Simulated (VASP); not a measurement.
# Re (Fm-3m) in VASP: a series of runs

Re is run at these levels: PBEsol; tasks: relaxation of cell and atoms, single point.

Everything below comes from runs of VASP 6.6.1. Logs are shortened: lines on timing, memory, paths and dates and some standing lists are left out, and cuts for length are marked.

## 1. The cell of the first run

The structure is cubic, space group Fm-3m (No. 225). The conventional cell has a = 3.876 Å, b = 3.876 Å, c = 3.876 Å, α = 90.00°, β = 90.00°, γ = 90.00°. Within 3.6 Å of Re (site symmetry m-3m) lie 12 Re at 2.74 Å.

This isn't the form of Re at room conditions, which is hcp.

## 2. Relaxation of cell and atoms, PBEsol

Input file INCAR:

```
SYSTEM = Re
PREC = Accurate ; ENCUT = 600
EDIFF = 1E-7 ; ISMEAR = -1
SIGMA = 0.05 ; LREAL = .FALSE.
LASPH = .TRUE. ; NELM = 120
ALGO = Normal ; ISIF = 3
LWAVE = .FALSE. ; LCHARG = .FALSE.
GGA = PS ; IBRION = 2
NSW = 60 ; EDIFFG = -0.005
GGA_COMPAT = .FALSE. ; NELMIN = 4
```

Input file KPOINTS:

```
Automatic mesh
0
G
  18 18 18
  0 0 0
```

Input file POSCAR:

```
Re
1.0
    0.0000000000      1.9379267184      1.9379267184
    1.9379267184      0.0000000000      1.9379267184
    1.9379267184      1.9379267184      0.0000000000
Re
1
Direct
    0.0000000000      0.0000000000      0.0000000000
```

Potentials or basis: VASP PAW PBE potentials, release 64 (Re).

Launch:

```console
cat potpaw_PBE.64/Re/POTCAR > POTCAR
mpirun -np 1 vasp_std > vasp.out
```

OUTCAR:

```text
SYSTEM = Re
   PREC = Accurate
   ENCUT = 600
   EDIFF = 1E-7
   ISMEAR = -1
   LREAL = .FALSE.
   LASPH = .TRUE.
   NELM = 120
   ISIF = 3
   GGA = PS
   IBRION = 2
   NSW = 60
   EDIFFG = -0.005
   NELMIN = 4

 ion  position               nearest neighbor table
   1  0.000  0.000  0.000-

  LATTYP: Found a face centered cubic cell.
 ALAT       =     3.8758534368

  Lattice vectors:

 A1 = (   0.0000000000,   1.9379267184,   1.9379267184)
 A2 = (   1.9379267184,   0.0000000000,   1.9379267184)
 A3 = (   1.9379267184,   1.9379267184,   0.0000000000)

Analysis of symmetry for initial positions (statically):
=====================================================================
 Subroutine PRICEL returns:
 Original cell was already a primitive cell.

 Routine SETGRP: Setting up the symmetry group for a
 face centered cubic supercell.

 Subroutine GETGRP returns: Found 48 space group operations
 (whereof 48 operations were pure point group operations)
 out of a pool of 48 trial point group operations.

The static configuration has the point symmetry O_h .

Analysis of symmetry for dynamics (positions and initial velocities):
=====================================================================
 Subroutine PRICEL returns:
 Original cell was already a primitive cell.

 Routine SETGRP: Setting up the symmetry group for a
 face centered cubic supercell.

 Subroutine GETGRP returns: Found 48 space group operations
 (whereof 48 operations were pure point group operations)
 out of a pool of 48 trial point group operations.

The dynamic configuration has the point symmetry O_h .

 Subroutine INISYM returns: Found 48 space group operations
 (whereof 48 operations are pure point group operations),
 and found     1 'primitive' translations

----------------------------------------------------------------------------------------

                                     Primitive cell

  volume of cell :      14.5560

  direct lattice vectors                    reciprocal lattice vectors
     0.000000000  1.937926718  1.937926718    -0.258007692  0.258007692  0.258007692
     1.937926718  0.000000000  1.937926718     0.258007692 -0.258007692  0.258007692
     1.937926718  1.937926718  0.000000000     0.258007692  0.258007692 -0.258007692

  length of vectors
     2.740642248  2.740642248  2.740642248     0.446882431  0.446882431  0.446882431

  position of ions in fractional coordinates (direct lattice)
     0.000000000  0.000000000  0.000000000

  ion indices of the primitive-cell ions
   primitive index   ion index
                 1           1

----------------------------------------------------------------------------------------

 KPOINTS: Automatic mesh

Automatic generation of k-mesh.
 Grid dimensions read from file:
 generate k-points for:   18   18   18

 Generating k-lattice:

  Cartesian coordinates                     Fractional coordinates (reciprocal lattice)
    -0.014333761  0.014333761  0.014333761     0.055555556  0.000000000  0.000000000
     0.014333761 -0.014333761  0.014333761     0.000000000  0.055555556  0.000000000
     0.014333761  0.014333761 -0.014333761     0.000000000  0.000000000  0.055555556

  Length of vectors
     0.024826802  0.024826802  0.024826802

  Shift w.r.t. Gamma in fractional coordinates (k-lattice)
     0.000000000  0.000000000  0.000000000

 Subroutine IBZKPT returns following result:
 ===========================================

 Found    195 irreducible k-points:

 Following reciprocal coordinates:
            Coordinates               Weight
  0.000000  0.000000  0.000000      1.000000
  0.055556  0.000000  0.000000      8.000000
  0.111111  0.000000  0.000000      8.000000
  0.166667  0.000000  0.000000      8.000000
  0.222222  0.000000  0.000000      8.000000
  0.277778  0.000000  0.000000      8.000000
[... 16 lines left out ...]
 -0.277778  0.055556  0.000000     24.000000
 -0.222222  0.055556  0.000000     24.000000
 [... further k-points ...]
   k-points           NKPTS =    195   k-points in BZ     NKDIM =    195   number of bands    NBANDS=      7
   number of dos      NEDOS =    301   number of ions     NIONS =      1
   total plane-waves  NPLWV =  13824
   dimension x,y,z NGX =    24 NGY =   24 NGZ =   24
   dimension x,y,z NGXF=    48 NGYF=   48 NGZF=   48
   ions per type =               1
   NGX,Y,Z   is equivalent  to a cutoff of  14.56, 14.56, 14.56 a.u.
   NGXF,Y,Z  is equivalent  to a cutoff of  29.12, 29.12, 29.12 a.u.
 SYSTEM =  Re
   PREC   = accura    normal or accurate (medium, high low for compatibility)
   ISTART =      0    job   : 0-new  1-cont  2-samecut
   ICHARG =      2    charge: 1-file 2-atom 10-const
   ISPIN  =      1    spin polarized calculation?
   LNONCOLLINEAR =      F non collinear calculations
   LSORBIT =      F    spin-orbit coupling
   LASPH  =      T    aspherical Exc in radial PAW
   ENCUT  =  600.0 eV  44.10 Ry    6.64 a.u.   5.47  5.47  5.47*2*pi/ulx,y,z
   NELM   =    120;   NELMIN=  4; NELMDL= -5     # of ELM steps
   EDIFF  = 0.1E-06   stopping-criterion for ELM
   LREAL  =      F    real-space projection
   EDIFFG = -.5E-02   stopping-criterion for IOM
   NSW    =     60    number of steps for IOM
   IBRION =      2    ionic relax: 0-MD 1-quasi-New 2-CG
   NFREE  =      1    steps in history (QN), initial steepest desc. (CG)
   ISIF   =      3    stress and relaxation
   ISYM   =      2    0-nonsym 1-usesym 2-fastsym
   POTIM  = 0.5000    time-step for ionic-motion
   TEBEG  =    0.0;   TEEND  =   0.0 temperature during run
   PSTRESS=    0.0 pullay stress
   NELECT =       7.0000    total number of electrons
   NUPDOWN=      -1.0000    fix difference up-down
   EMIN   =  10.00;   EMAX   =-10.00  energy-range for DOS
   EFERMI =   0.00;   METHOD = LEGACY
   ISMEAR =    -1;   SIGMA  =   0.05  broadening in eV -4-tet -1-fermi 0-gaus
   EFERMI_NEDOS =   21; number of points for ismear=-14 and -15
   IALGO  =     38    algorithm
   IMIX   =      4    mixing-type and parameters
     AMIX     =   0.40;   BMIX     =  1.00
     AMIX_MAG =   1.60;   BMIX_MAG =  1.00
  volume/ion in A,a.u.               =      14.56        98.23
  Fermi-wavevector in a.u.,A,eV,Ry     =   1.282607  2.423775 22.382671  1.645080
  Thomas-Fermi vector in A             =   2.414908
   LORBIT       =      0    0 simple, 1 ext, 2 COOP (PROOUT), +10 PAW based schemes
   GGA     = PS    functional components
   LHFCALC =     F    Hartree Fock is set to
   AEXX    =    0.0000 exact exchange contribution
   IVDW    =     0    specifies the selected vdW correction
   LEPSILON=     F    determine dielectric tensor
   LRPA    =     F    only Hartree local field effects (RPA)
 conjugate gradient relaxation of ions
 non-spin polarized calculation
  energy-cutoff  :      600.00
  volume of cell :       14.56
 maximum number of plane-waves:       531
 NGX is ok and might be reduce to    24

--------------------------------------- Ionic step        1  -------------------------------------------

 number of electron       7.0000000 magnetization

 Free energy of the ion-electron system (eV)
  ---------------------------------------------------
  ext. energy  EPLUGINS =         0.00000000
  ---------------------------------------------------
  free energy    TOTEN  =       -13.30425262 eV

  energy without entropy =      -13.29703591  energy(sigma->0) =      -13.30064427

------------------------ aborting loop because EDIFF is reached ----------------------------------------

  FORCE on cell =-STRESS in cart. coord.  units (eV):
  Direction    XX          YY          ZZ          XY          YZ          ZX
  --------------------------------------------------------------------------------------
  -------------------------------------------------------------------------------------
  Total        0.1390490      0.1390490      0.1390490      0.0000000     -0.0000000     -0.0000000
  in kB       15.3051124     15.3051124     15.3051124      0.0000000     -0.0000000     -0.0000000
  external PRESSURE =      15.3051124 kB  Pullay stress =       0.0000000 kB
[... 55 lines left out ...]
  energy  without entropy=      -13.2923816173  energy(sigma->0) =      -13.29607253

--------------------------------------- Ionic step        3  -------------------------------------------

 number of electron       7.0000000 magnetization

 Free energy of the ion-electron system (eV)
  ---------------------------------------------------
  ext. energy  EPLUGINS =         0.00000000
  ---------------------------------------------------
  free energy    TOTEN  =       -13.30451399 eV

  energy without entropy =      -13.29726611  energy(sigma->0) =      -13.30089005

 E-fermi :   8.0668     XC(G=0): -13.8589

 val. band max:        8.0556753207   @ k =  -0.3889   0.4444   0.0556
 cond. band min:       8.0967602370   @ k =  -0.3333   0.2778   0.0000
 fundamental gap:      0.0410849163
 Fermi energy:         8.0667784937

 k-point     1 :       0.0000    0.0000    0.0000
  band No.  band energies     occupation
      1      -2.1395      2.00000
      2       6.1338      2.00000
      3       6.1338      2.00000
      4       6.1338      2.00000
      5       9.3566      0.00000
      6       9.3566      0.00000
      7      22.0341      0.00000
[... 221 lines left out ...]
 k-point    24 :      -0.2222    0.0556    0.0000
  band No.  band energies     occupation
      1       0.1893      2.00000
      2       5.1648      2.00000
      3       6.5977      2.00000
      4       6.7336      2.00000
      5       8.9160      0.00000
      6       9.9843      0.00000
      7      22.4340      0.00000

 [... further k-points ...]

------------------------ aborting loop because EDIFF is reached ----------------------------------------

  FORCE on cell =-STRESS in cart. coord.  units (eV):
  Direction    XX          YY          ZZ          XY          YZ          ZX
  --------------------------------------------------------------------------------------
  -------------------------------------------------------------------------------------
  Total        0.0005858      0.0005858      0.0005858      0.0000000     -0.0000000      0.0000000
  in kB        0.0642309      0.0642309      0.0642309      0.0000000     -0.0000000      0.0000000
  external PRESSURE =       0.0642309 kB  Pullay stress =       0.0000000 kB
[... 16 lines left out ...]
  FREE ENERGIE OF THE ION-ELECTRON SYSTEM (eV)
  ---------------------------------------------------
  free  energy   TOTEN  =       -13.3045139908 eV

  energy  without entropy=      -13.2972661057  energy(sigma->0) =      -13.30089005

 reached required accuracy - stopping structural energy minimisation
```

Wall time 39 s (1 thread of Intel Xeon 8481C, shared host); peak memory 0.17 GiB.

Results:

```yaml
Free_energy: -13.3045 eV
Relaxed_volume: 14.61 Å³/atom
Relaxed_cell: a = 2.744 Å, b = 2.744 Å, c = 2.744 Å, α = 60.00°, β = 60.00°, γ = 60.00°
Space_group_after_relaxing_to_0.1_Å: Fm-3m (No. 225)
Energy_gained_by_relaxing: 0.3 meV/atom
Ionic_steps: 3
Pressure_after_relaxing: 0.0 GPa
Band_gap_on_the_k_mesh: zero (an odd number of electrons rules out a gap without spin polarisation)
```

The path:
| step | energy change (eV) | largest force (eV/Å) | pressure (GPa) | volume (Å³) |
| --- | --- | --- | --- | --- |
| 1 | 0.0000 | 0.0000 | 1.53 | 14.56 |
| 2 | 0.0045 | 0.0000 | -6.23 | 14.85 |
| 3 | -0.0003 | 0.0000 | 0.01 | 14.61 |

Final structure:
```
CELL_PARAMETERS angstrom
0.00000 1.94039 1.94039
1.94039 0.00000 1.94039
1.94039 1.94039 0.00000
ATOMIC_POSITIONS crystal
Re 0.00000 0.00000 0.00000
```

Levels at points of the mesh, in eV from the Fermi level:
| k point | band 1 | band 2 | band 3 | band 4 | band 5 | band 6 | band 7 |
| --- | --- | --- | --- | --- | --- | --- | --- |
| (0.00, 0.00, 0.00) | -10.21 | -1.93 | -1.93 | -1.93 | 1.29 | 1.29 | 13.97 |
| (0.50, 0.00, 0.00) | -6.94 | -2.15 | -2.15 | 0.24 | 3.88 | 3.88 | 10.07 |
| (0.50, 0.50, 0.00) | -6.91 | -6.02 | 2.85 | 3.83 | 4.65 | 4.65 | 12.35 |

Caveat: the PAW data sets were made with another functional, which shifts forces and pressure a little; spin-orbit coupling is left out, which moves the levels of the heavy elements.

(Continued in part 2 of 2.)

The gap in the log of VASP goes by the Fermi energy; the results here count the filled bands.